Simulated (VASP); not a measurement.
# Ti8O16F (a cell with a defect) in VASP: settings compared

The runs below take Ti8O16F (a cell with a defect) through single point, with PBE, LDA.

All numbers are computed with VASP 6.6.1; they aren't measurements. Logs are shortened: lines on timing, memory, paths and dates and some standing lists are left out, and cuts for length are marked.

### 1 The cell of the first run

The cell holds a defect, 25 atoms: a = 7.597 Å, b = 7.597 Å, c = 5.545 Å, α = 110.03°, β = 110.03°, γ = 90.00°.

### 2 Single point, PBE

INCAR

```
PREC = Accurate
ENCUT = 520
EDIFF = 1E-6
ISMEAR = -1
SIGMA = 0.01
LREAL = False
LASPH = True
NELM = 120
ALGO = Normal
ISIF = 2
LWAVE = False
LCHARG = False
GGA = PE
NBANDS = 118
NELECT = 200.0
GGA_COMPAT = False
```

KPOINTS

```
Automatic mesh
0
Gamma
  1 1 1
  0.25 0.25 0.25
```

POSCAR

```
Ti8O16F
1.0
    0.0000000000     -7.5970067500      0.0000000000
    7.5970067500      0.0000000000      0.0000000000
   -1.8992516900      1.8992516900      4.8515712600
Ti O F
8 16 1
Direct
   -0.0039634028      0.0010515987      0.0030596273
    0.3613791806      0.1399156416      0.5194630492
   -0.0105647206      0.5039730610      0.0082136277
    0.3833298143      0.6312023070      0.5211037547
    0.5031747039      0.0244286504      0.0168011548
    0.8641115556      0.1163336232      0.5048595329
    0.4736555530      0.5112697093      0.0058430555
    0.8767871834      0.6163415809      0.5008420715
    0.5321893993      0.2443622232      0.9592991117
    0.0929372852      0.0635079313      0.3899821107
    0.2744651538      0.0536017196      0.1081855696
    0.4369883730      0.4061012081      0.5843799561
    0.4662247632      0.7331918815      0.9217560168
    0.1024814636      0.5801006259      0.4266261154
    0.2694930796      0.5894047343      0.1372907795
    0.3943360997      0.9174551558      0.6177901631
    0.9575728004      0.2289064740      0.9236422099
    0.6034301531      0.0902031509      0.4285698155
    0.7705429281      0.0103333890      0.0948109335
    0.8834254276      0.3910820451      0.5861655632
    0.9680329434      0.7242236299      0.9052411610
    0.6002719045      0.6156507246      0.4103672590
    0.7747272295      0.5454794406      0.0965180093
    0.9086324675      0.8952989266      0.5938449310
    0.2369261750      0.3206791610      0.7752372991
```

Potentials or basis: VASP PAW PBE potentials, release 64 (Ti_sv, O, F).

The run is started by

```console
> cat potpaw_PBE.64/Ti_sv/POTCAR potpaw_PBE.64/O/POTCAR potpaw_PBE.64/F/POTCAR > POTCAR
> mpirun -np 1 vasp_std > vasp.out
```

OUTCAR:

```text
PREC = Accurate
   ENCUT = 520
   EDIFF = 1E-6
   ISMEAR = -1
   LREAL = False
   LASPH = True
   NELM = 120
   ISIF = 2
   GGA = PE
   NELECT = 200.0

 ion  position               nearest neighbor table
   1  0.996  0.001  0.003-  10 1.90  17 1.93  19 1.94  21 1.98  24 1.99  11 1.99
   2  0.361  0.140  0.519-  10 1.93  16 1.94  12 1.98  11 2.00  18 2.07  25 2.09   9 2.18
   3  0.989  0.504  0.008-  23 1.86  21 1.93  17 1.97  15 2.02  14 2.04  20 2.05
   4  0.383  0.631  0.521-  12 1.88  15 1.91  22 1.94  13 1.95  14 2.02  16 2.05
   5  0.503  0.024  0.017-   9 1.83  19 1.94  16 1.94  11 1.96  18 2.02  13 2.09
   6  0.864  0.116  0.505-  18 1.87  24 1.91  20 1.97  19 1.99  17 2.03  10 2.04
   7  0.474  0.511  0.006-  13 1.89  15 1.94  22 1.97   9 2.02  25 2.03  12 2.11  23 2.16
   8  0.877  0.616  0.501-  14 1.89  20 1.92  21 1.96  23 1.98  22 1.99  24 2.00
   9  0.532  0.244  0.959-   5 1.83   7 2.02   2 2.18
  10  0.093  0.064  0.390-   1 1.90   2 1.93   6 2.04
  11  0.274  0.054  0.108-   5 1.96   1 1.99   2 2.00
  12  0.437  0.406  0.584-   4 1.88   2 1.98   7 2.11
  13  0.466  0.733  0.922-   7 1.89   4 1.95   5 2.09
  14  0.102  0.580  0.427-   8 1.89   4 2.02   3 2.04
[... 8 lines left out ...]
  23  0.775  0.545  0.097-   3 1.86   8 1.98   7 2.16
  24  0.909  0.895  0.594-   6 1.91   1 1.99   8 2.00
  25  0.237  0.321  0.775-   7 2.03   2 2.09

  LATTYP: Found a base centered monoclinic cell.
 ALAT       =    10.7437899793
 B/A-ratio  =     1.0000000000
 C/A-ratio  =     0.5161543360
 COS(beta)  =    -0.4843512549

  Lattice vectors:

 A1 = (   0.0000000000,  -7.5970067500,   0.0000000000)
 A2 = (   7.5970067500,   0.0000000000,   0.0000000000)
 A3 = (  -1.8992516900,   1.8992516900,   4.8515712600)

Analysis of symmetry for initial positions (statically):
=====================================================================
 Subroutine PRICEL returns:
 Original cell was already a primitive cell.

 Routine SETGRP: Setting up the symmetry group for a
 base centered monoclinic supercell.

 Subroutine GETGRP returns: Found  1 space group operations
 (whereof  1 operations were pure point group operations)
 out of a pool of  4 trial point group operations.

The static configuration has the point symmetry C_1 .

Analysis of symmetry for dynamics (positions and initial velocities):
=====================================================================
 Subroutine PRICEL returns:
 Original cell was already a primitive cell.

[... 132 lines left out ...]
   NSW    =      0    number of steps for IOM
   IBRION =     -1    ionic relax: 0-MD 1-quasi-New 2-CG
   NFREE  =      0    steps in history (QN), initial steepest desc. (CG)
   ISIF   =      2    stress and relaxation
   ISYM   =      2    0-nonsym 1-usesym 2-fastsym
   POTIM  = 0.5000    time-step for ionic-motion
   TEBEG  =    0.0;   TEEND  =   0.0 temperature during run
   PSTRESS=    0.0 pullay stress
   NELECT =     200.0000    total number of electrons
   NUPDOWN=      -1.0000    fix difference up-down
   EMIN   =  10.00;   EMAX   =-10.00  energy-range for DOS
   EFERMI =   0.00;   METHOD = LEGACY
   ISMEAR =    -1;   SIGMA  =   0.01  broadening in eV -4-tet -1-fermi 0-gaus
   EFERMI_NEDOS =   21; number of points for ismear=-14 and -15
   IALGO  =     38    algorithm
   IMIX   =      4    mixing-type and parameters
     AMIX     =   0.40;   BMIX     =  1.00
     AMIX_MAG =   1.60;   BMIX_MAG =  1.00
  volume/ion in A,a.u.               =      11.20        75.58
  Fermi-wavevector in a.u.,A,eV,Ry     =   1.463398  2.765421 29.137321  2.141533
  Thomas-Fermi vector in A             =   2.579497
   LORBIT       =      0    0 simple, 1 ext, 2 COOP (PROOUT), +10 PAW based schemes
   GGA     = PE    functional components
   LHFCALC =     F    Hartree Fock is set to
   AEXX    =    0.0000 exact exchange contribution
   IVDW    =     0    specifies the selected vdW correction
   LEPSILON=     F    determine dielectric tensor
   LRPA    =     F    only Hartree local field effects (RPA)
 non-spin polarized calculation
  energy-cutoff  :      520.00
  volume of cell :      280.01
 maximum number of plane-waves:      7534
 NGX is ok and might be reduce to    56

 number of electron     200.0000005 magnetization

 Free energy of the ion-electron system (eV)
  ---------------------------------------------------
  ext. energy  EPLUGINS =         0.00000000
  ---------------------------------------------------
  free energy    TOTEN  =      -212.81218890 eV

  energy without entropy =     -212.81218890  energy(sigma->0) =     -212.81218890

 E-fermi :   3.6489     XC(G=0): -10.8466

 val. band max:        3.3634959661   @ k =   0.2500   0.2500   0.2500
 cond. band min:       6.1844379865   @ k =   0.2500   0.2500   0.2500
 fundamental gap:      2.8209420204
 Fermi energy:         3.6488769516

 k-point     1 :       0.2500    0.2500    0.2500
  band No.  band energies     occupation
      1     -53.1785      2.00000
      2     -53.0672      2.00000
      3     -53.0636      2.00000
      4     -53.0018      2.00000
      5     -52.9298      2.00000
      6     -52.9152      2.00000
[... 104 lines left out ...]
    111       6.9049      0.00000
    112       6.9501      0.00000
 [bands above 112 left out]

------------------------ aborting loop because EDIFF is reached ----------------------------------------

  FORCE on cell =-STRESS in cart. coord.  units (eV):
  Direction    XX          YY          ZZ          XY          YZ          ZX
  --------------------------------------------------------------------------------------
  -------------------------------------------------------------------------------------
  Total       12.7426626     13.9458569     17.8226917     -1.1235874      0.7473234     -2.5583738
  in kB       72.9127248     79.7973278    101.9803357     -6.4290974      4.2761380    -14.6388562
  external PRESSURE =      84.8967961 kB  Pullay stress =       0.0000000 kB

 VOLUME and BASIS-vectors are now :
 -----------------------------------------------------------------------------
  energy-cutoff  :      520.00
  volume of cell :      280.01
      direct lattice vectors                 reciprocal lattice vectors
     0.000000000 -7.597006750  0.000000000     0.000000000 -0.131630790  0.051529698
     7.597006750  0.000000000  0.000000000     0.131630790  0.000000000  0.051529698
    -1.899251690  1.899251690  4.851571260     0.000000000  0.000000000  0.206118790

 POSITION                                       TOTAL-FORCE (eV/Angst)
 -----------------------------------------------------------------------------------
      0.00218     -7.56109      0.01484        -0.010307     -0.002710     -0.023971
      0.07635     -1.75881      2.52021        -0.031947     -0.020395     -0.009515
      3.81309     -7.50115      0.03985        -0.022239     -0.037087      0.001439
      3.80554     -1.92245      2.52817         0.043273      0.005139      0.013831
      0.15368     -3.79071      0.08151        -0.064699      0.017251      0.015826
     -0.07507     -5.60581      2.44936         0.017123     -0.040370      0.027425
[... 17 lines left out ...]
      5.67373     -5.77503      2.88108        -0.028553      0.000521     -0.007298
      0.96383     -0.32756      3.76112        -0.002652      0.070255     -0.063836
 -----------------------------------------------------------------------------------
    total drift:                                0.000310      0.000926     -0.000938

  FREE ENERGIE OF THE ION-ELECTRON SYSTEM (eV)
  ---------------------------------------------------
  free  energy   TOTEN  =      -212.8121888989 eV

  energy  without entropy=     -212.8121888989  energy(sigma->0) =     -212.81218890
```

stdout:

```text
POSCAR found type information on POSCAR TiO F
 POSCAR found :  3 types and      25 ions
 scaLAPACK will be used
 -----------------------------------------------------------------------------
|                                                                             |
|                                                                             |
|     You have a (more or less) 'large supercell' and for larger cells it     |
|     might be more efficient to use real-space projection operators.         |
|     Therefore, try LREAL= Auto in the INCAR file.                           |
|     Mind: For very accurate calculation, you might also keep the            |
|     reciprocal projection scheme (i.e. LREAL=.FALSE.).                      |
|                                                                             |
 -----------------------------------------------------------------------------

 LDA part: xc-table for (Slater+PW92), standard interpolation
 POSCAR, INCAR and KPOINTS ok, starting setup
 FFT: planning ... GRIDC
 FFT: planning ... GRID_SOFT
 FFT: planning ... GRID
 WAVECAR not read
 entering main loop
 the old and the new charge density differ
 old charge density:   199.00000 new  200.00000
    0.638E+01
```

Run time: 1.9 min. Hardware: 1 thread of Intel Xeon 8481C, shared host; peak memory 0.37 GiB.

What came out:

```
Free energy   : -212.8122 eV
Largest force : 0.095 eV/Å
```

Forces in eV/Å, atoms in the order of the input:
```
Ti  -0.010 -0.003 -0.024
Ti  -0.032 -0.020 -0.010
Ti  -0.022 -0.037  0.001
Ti   0.043  0.005  0.014
Ti  -0.065  0.017  0.016
Ti   0.017 -0.040  0.027
Ti  -0.002 -0.075  0.012
Ti   0.015  0.044  0.020
O    0.053  0.001  0.015
O   -0.065  0.010  0.018
O    0.021 -0.005 -0.013
O   -0.015 -0.030 -0.002
O    0.056  0.018  0.037
O    0.015 -0.037  0.016
O   -0.038  0.011 -0.037
O   -0.013 -0.020 -0.029
O    0.023 -0.006  0.025
O   -0.004  0.051  0.010
O    0.008 -0.003 -0.038
O   -0.007  0.004 -0.022
O    0.021 -0.013  0.019
O    0.023 -0.019  0.040
O    0.011  0.075 -0.027
O   -0.029  0.001 -0.007
F   -0.003  0.070 -0.064
```

Caveat: the k points lie up to 1.28 Å⁻¹ apart, too coarse for converged energies, forces and pressures; the cell carries a net charge on a neutralising background, which shifts energy and pressure; the cell is charged against a uniform background, so pressure and absolute levels hang on convention.

### 3 Single point, LDA

INCAR

```
SYSTEM = Ti8O16F
ALGO = Normal
EDIFF = 1E-6
ENCUT = 520
GGA_COMPAT = .False.
ISIF = 2
ISMEAR = -1
LASPH = .True.
LCHARG = .False.
LREAL = .False.
LWAVE = .False.
NBANDS = 118
NELECT = 200.0
NELM = 120
PREC = Accurate
SIGMA = 0.01
```

KPOINTS is that of step 2.

POSCAR

```
Ti8O16F
1.0
    0.0000000000     -7.5970067500      0.0000000000
    7.5970067500      0.0000000000      0.0000000000
   -1.8992516900      1.8992516900      4.8515712600
Ti O F
8 16 1
Direct
   -0.0048947300      0.0026270500      0.0046166100
    0.3813410200      0.1349459000      0.5123578400
    0.0077526900      0.5092061000      0.0032393300
    0.3827031200      0.6376663000      0.5257734300
    0.5037239300      0.0248323600      0.0171785400
    0.8805349000      0.1195809100      0.5112721700
    0.4651670300      0.5153354600      0.0115348300
    0.8753619500      0.6121089300      0.4825341900
    0.5162421800      0.2432330800      0.9433854600
    0.1030791800      0.0849694000      0.4037108800
    0.2750801600      0.0460410400      0.0987082900
    0.4097388500      0.4008870200      0.5914027200
    0.4778693800      0.7344080000      0.9238499800
    0.1071245800      0.5762499300      0.4200836300
    0.2788914100      0.6389529400      0.1602497600
    0.3996456800      0.9161088300      0.6228623700
    0.9444337600      0.2214013700      0.9162049100
    0.6044171400      0.0920370900      0.4269226700
    0.7738363300      0.0145061200      0.1012979400
    0.8847165700      0.3908010400      0.5814608000
    0.9633448000      0.7238720400      0.9033695900
    0.5965005200      0.5973453800      0.4109738200
    0.7787912100      0.5400676900      0.0956611300
    0.9102755500      0.8918705400      0.5878005600
    0.2140044000      0.3480203100      0.8585386800
```

Potentials or basis: VASP PAW LDA potentials, release 64 (Ti_sv, O, F).

The run is started by

```console
> cat potpaw_LDA.64/Ti_sv/POTCAR potpaw_LDA.64/O/POTCAR potpaw_LDA.64/F/POTCAR > POTCAR
> mpirun -np 1 vasp_std > vasp.out
```

Run time: 67 s. Hardware: 1 thread of Intel Xeon 8481C, shared host; peak memory 0.3 GiB.

Results (log left out):

```yaml
Free_energy: -233.3837 eV
Largest_force: 0.393 eV/Å
```

Forces in eV/Å, atoms in the order of the input:
```
Ti   0.002  0.039  0.012
Ti  -0.012 -0.026 -0.007
Ti   0.008 -0.018 -0.044
Ti   0.025  0.004 -0.024
Ti  -0.035 -0.025 -0.012
Ti  -0.005  0.032  0.000
Ti  -0.005  0.034 -0.027
Ti   0.000 -0.004  0.030
O   -0.016  0.216 -0.177
O    0.069  0.014 -0.114
O   -0.035 -0.034  0.180
O    0.008  0.111  0.187
O   -0.036  0.055 -0.186
O    0.114  0.026 -0.167
O   -0.392 -0.027  0.021
O    0.020 -0.037  0.145
O   -0.032 -0.176 -0.201
O    0.076  0.019 -0.169
O    0.070 -0.022  0.175
O    0.005 -0.106  0.187
O   -0.033 -0.052 -0.131
O    0.021  0.047 -0.172
O   -0.061 -0.078  0.217
O    0.028  0.043  0.162
F    0.217 -0.034  0.115
```

Levels at points of the mesh, in eV from the Fermi level:
```tsv
k point	band 97	band 98	band 99	band 100	band 101	band 102	band 103	band 104
(0.25, 0.25, 0.25)	-0.53	-0.43	-0.34	-0.26	2.49	2.58	2.76	2.81
```

Caveat: the k points lie up to 1.28 Å⁻¹ apart, too coarse for converged energies, forces and pressures; the cell carries a net charge on a neutralising background, which shifts energy and pressure; the cell is charged against a uniform background, so pressure and absolute levels hang on convention.
